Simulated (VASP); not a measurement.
# CoSi (P2_13) in VASP: further runs, part 2 of 2

VASP 6.6.1.

## Step 3: Relaxation of cell and atoms, PBE

INCAR

```
SYSTEM = CoSi
PREC = Accurate ; ENCUT = 600
EDIFF = 1E-7 ; ISMEAR = 0
SIGMA = 0.1 ; LREAL = .FALSE.
LASPH = .TRUE. ; NELM = 120
ALGO = Normal ; ISIF = 3
LWAVE = .FALSE. ; LCHARG = .FALSE.
GGA = PE ; IBRION = 2
NSW = 100 ; EDIFFG = -0.01
GGA_COMPAT = .FALSE. ; NELMIN = 4
```

KPOINTS

```
regular mesh
0
G
  8 8 8
  0 0 0
```

POSCAR

```
CoSi
1.0
    4.4380002000      0.0000000000      0.0000000000
    0.0000000000      4.4380002000      0.0000000000
    0.0000000000      0.0000000000      4.4380002000
Co Si
4 4
Direct
    0.1399999900      0.1399999900      0.1399999900
    0.3600000100      0.8600000100      0.6399999900
    0.6399999900      0.3600000100      0.8600000100
    0.8600000100      0.6399999900      0.3600000100
    0.8429999900      0.8429999900      0.8429999900
    0.6570000100      0.1570000100      0.3429999900
    0.3429999900      0.6570000100      0.1570000100
    0.1570000100      0.3429999900      0.6570000100
```

Potentials or basis: VASP PAW PBE potentials, release 64 (Co, Si).

The run is started by

```
$ cat potpaw_PBE.64/Co/POTCAR potpaw_PBE.64/Si/POTCAR > POTCAR
$ mpirun -np 1 vasp_std > vasp.out
```

OUTCAR:

```text
SYSTEM = CoSi
   PREC = Accurate
   ENCUT = 600
   EDIFF = 1E-7
   ISMEAR = 0
   LREAL = .FALSE.
   LASPH = .TRUE.
   NELM = 120
   ISIF = 3
   GGA = PE
   IBRION = 2
   NSW = 100
   EDIFFG = -0.01
   NELMIN = 4

 ion  position               nearest neighbor table
   1  0.140  0.140  0.140-   5 2.28   6 2.33   7 2.33   8 2.33   7 2.47   8 2.47   6 2.47   3 2.72
                             4 2.72   2 2.72   2 2.72   4 2.72   3 2.72
   2  0.360  0.860  0.640-   6 2.28   5 2.33   7 2.33   8 2.33   7 2.47   8 2.47   5 2.47   1 2.72
                             1 2.72   3 2.72   3 2.72   4 2.72   4 2.72
   3  0.640  0.360  0.860-   7 2.28   6 2.33   5 2.33   8 2.33   8 2.47   6 2.47   5 2.47   1 2.72
                             4 2.72   2 2.72   2 2.72   4 2.72   1 2.72
   4  0.860  0.640  0.360-   8 2.28   6 2.33   7 2.33   5 2.33   6 2.47   5 2.47   7 2.47   1 2.72
                             3 2.72   2 2.72   1 2.72   2 2.72   3 2.72
   5  0.843  0.843  0.843-   1 2.28   2 2.33   3 2.33   4 2.33   3 2.47   4 2.47   2 2.47   6 2.75
                             7 2.75   8 2.75   6 2.75   8 2.75   7 2.75
   6  0.657  0.157  0.343-   2 2.28   1 2.33   3 2.33   4 2.33   3 2.47   4 2.47   1 2.47   8 2.75
                             5 2.75   5 2.75   7 2.75   7 2.75   8 2.75
   7  0.343  0.657  0.157-   3 2.28   2 2.33   1 2.33   4 2.33   4 2.47   2 2.47   1 2.47   8 2.75
                             5 2.75   8 2.75   6 2.75   6 2.75   5 2.75
   8  0.157  0.343  0.657-   4 2.28   2 2.33   3 2.33   1 2.33   2 2.47   1 2.47   3 2.47   7 2.75
                             5 2.75   7 2.75   5 2.75   6 2.75   6 2.75

  LATTYP: Found a simple cubic cell.
 ALAT       =     4.4380002000

  Lattice vectors:
[... 203 lines left out ...]
  in kB       -4.1021819     -4.1021819     -4.1021819      0.0000000     -0.0000000      0.0000000
  external PRESSURE =      -4.1021819 kB  Pullay stress =       0.0000000 kB
[... 239 lines left out ...]
--------------------------------------- Ionic step        7  -------------------------------------------

 number of electron      52.0000003 magnetization

 Free energy of the ion-electron system (eV)
  ---------------------------------------------------
  ext. energy  EPLUGINS =         0.00000000
  ---------------------------------------------------
  free energy    TOTEN  =       -54.75096740 eV

  energy without entropy =      -54.74411897  energy(sigma->0) =      -54.74754319

 E-fermi :  12.1346     XC(G=0): -12.8714

 val. band max:       12.1153898309   @ k =   0.5000   0.5000   0.3750
 cond. band min:      12.2540480027   @ k =   0.3750   0.3750   0.3750
 fundamental gap:      0.1386581718
 Fermi energy:        12.1346020564

 k-point     1 :       0.0000    0.0000    0.0000
  band No.  band energies     occupation
      1      -1.5581      2.00000
      2       3.9391      2.00000
      3       3.9391      2.00000
      4       3.9391      2.00000
      5       6.6396      2.00000
      6       6.6396      2.00000
[... 805 lines left out ...]
     30      14.1097      0.00000
     31      14.9625      0.00000

 [... further k-points ...]

------------------------ aborting loop because EDIFF is reached ----------------------------------------

  FORCE on cell =-STRESS in cart. coord.  units (eV):
  Direction    XX          YY          ZZ          XY          YZ          ZX
  --------------------------------------------------------------------------------------
  -------------------------------------------------------------------------------------
  Total        0.0109854      0.0109854      0.0109854      0.0000000      0.0000000      0.0000000
  in kB        0.2025137      0.2025137      0.2025137      0.0000000      0.0000000      0.0000000
  external PRESSURE =       0.2025137 kB  Pullay stress =       0.0000000 kB
[... 23 lines left out ...]
  FREE ENERGIE OF THE ION-ELECTRON SYSTEM (eV)
  ---------------------------------------------------
  free  energy   TOTEN  =       -54.7509674033 eV

  energy  without entropy=      -54.7441189713  energy(sigma->0) =      -54.74754319

 reached required accuracy - stopping structural energy minimisation
```

OSZICAR:

```text
N       E                     dE             d eps       ncg     rms          rms(c)
DAV:   1     0.377921494682E+03    0.37792E+03   -0.24832E+04  2790   0.216E+03
DAV:   2    -0.249842900618E+02   -0.40291E+03   -0.39362E+03  2790   0.429E+02
[... 71 lines left out ...]
       N       E                     dE             d eps       ncg     rms          rms(c)
DAV:   1    -0.547509866154E+02   -0.40090E-04   -0.21562E-03  2882   0.339E-01    0.430E-02
DAV:   2    -0.547510066042E+02   -0.19989E-04   -0.62161E-04  4200   0.302E-01    0.460E-02
DAV:   3    -0.547509681679E+02    0.38436E-04   -0.25708E-04  4128   0.197E-01    0.103E-02
DAV:   4    -0.547509673917E+02    0.77617E-06   -0.70917E-06  3991   0.264E-02    0.198E-03
DAV:   5    -0.547509674033E+02   -0.11639E-07   -0.15844E-07  2238   0.338E-03
   7 F= -.54750967E+02 E0= -.54747543E+02  d E =-.515280E-03
```

CONTCAR:

```text
CoSi
   1.00000000000000
     4.4295260278404927    0.0000000000000000    0.0000000000000000
     0.0000000000000000    4.4295260278404927   -0.0000000000000000
    -0.0000000000000000   -0.0000000000000000    4.4295260278404927
  Co              Si
     4     4
Direct
     0.1451058354903206    0.1451058354903206    0.1451058354903206
     0.3548941645096794    0.8548941645096794    0.6451058354903206
     0.6451058354903206    0.3548941645096794    0.8548941645096794
     0.8548941645096794    0.6451058354903206    0.3548941645096794
     0.8431831423648537    0.8431831423648537    0.8431831423648537
     0.6568168576351463    0.1568168576351464    0.3431831423648535
     0.3431831423648535    0.6568168576351463    0.1568168576351464
     0.1568168576351464    0.3431831423648535    0.6568168576351463

  0.00000000E+00  0.00000000E+00  0.00000000E+00
  0.00000000E+00  0.00000000E+00  0.00000000E+00
  0.00000000E+00  0.00000000E+00  0.00000000E+00
  0.00000000E+00  0.00000000E+00  0.00000000E+00
  0.00000000E+00  0.00000000E+00  0.00000000E+00
  0.00000000E+00  0.00000000E+00  0.00000000E+00
  0.00000000E+00  0.00000000E+00  0.00000000E+00
  0.00000000E+00  0.00000000E+00  0.00000000E+00
```

Run time: 6.7 min. Hardware: 1 thread of AMD EPYC 9R45 (Zen 5), shared host; peak memory 0.25 GiB.

Results:

```
Free energy                           : -54.7510 eV
Relaxed volume                        : 10.86 Å³/atom
Relaxed cell                          : a = 4.430 Å, b = 4.430 Å, c = 4.430 Å, α = 90.00°, β = 90.00°, γ = 90.00°
Space group after relaxing (to 0.1 Å) : P2_13 (No. 198)
Energy gained by relaxing             : 2.8 meV/atom
Ionic steps                           : 7
Pressure after relaxing               : 0.0 GPa
Band gap on the k mesh                : zero (bands 26 and 27 overlap by 0.21 eV)
```

Forces on the atoms (eV/Å):
```
Co  -0.001 -0.001 -0.001
Co   0.001  0.001 -0.001
Co  -0.001  0.001  0.001
Co   0.001 -0.001  0.001
Si   0.002  0.002  0.002
Si  -0.002 -0.002  0.002
Si   0.002 -0.002 -0.002
Si  -0.002  0.002 -0.002
```

The path:
```csv
step,energy change (eV),largest force (eV/Å),pressure (GPa),volume (Å³)
1,0.0000,0.2714,-0.41,87.41
2,-0.0123,0.1871,0.19,87.06
3,-0.0191,0.0794,1.14,86.56
4,-0.0181,0.0603,-1.66,87.55
5,-0.0217,0.0540,-0.15,87.00
6,-0.0222,0.0120,-0.01,86.93
7,-0.0222,0.0027,0.02,86.91
```

Final structure:
```xyz
8
Lattice="4.4295 0.0000 0.0000 0.0000 4.4295 0.0000 0.0000 0.0000 4.4295" Properties=species:S:1:pos:R:3 pbc="T T T"
Co    0.6427    0.6427    0.6427
Co    1.5720    3.7868    2.8575
Co    2.8575    1.5720    3.7868
Co    3.7868    2.8575    1.5720
Si    3.7349    3.7349    3.7349
Si    2.9094    0.6946    1.5201
Si    1.5201    2.9094    0.6946
Si    0.6946    1.5201    2.9094
```

Levels at points of the mesh, in eV from the Fermi level:
| k point | band 23 | band 24 | band 25 | band 26 | band 27 | band 28 | band 29 | band 30 |
| --- | --- | --- | --- | --- | --- | --- | --- | --- |
| (0.00, 0.00, 0.00) | -0.79 | -0.79 | -0.02 | -0.02 | -0.02 | 2.48 | 2.48 | 2.48 |
| (0.50, 0.00, 0.00) | -0.66 | -0.66 | -0.50 | -0.50 | 0.99 | 0.99 | 1.48 | 1.48 |
| (0.50, 0.50, 0.00) | -1.01 | -1.01 | -0.05 | -0.05 | 0.57 | 0.57 | 1.99 | 1.99 |
| (0.50, 0.50, 0.50) | -1.23 | -1.23 | -0.23 | -0.23 | -0.23 | -0.23 | 5.40 | 5.40 |

Caveat: the run has no spin polarisation.

The gap in the log of VASP goes by the Fermi energy; the results here count the filled bands.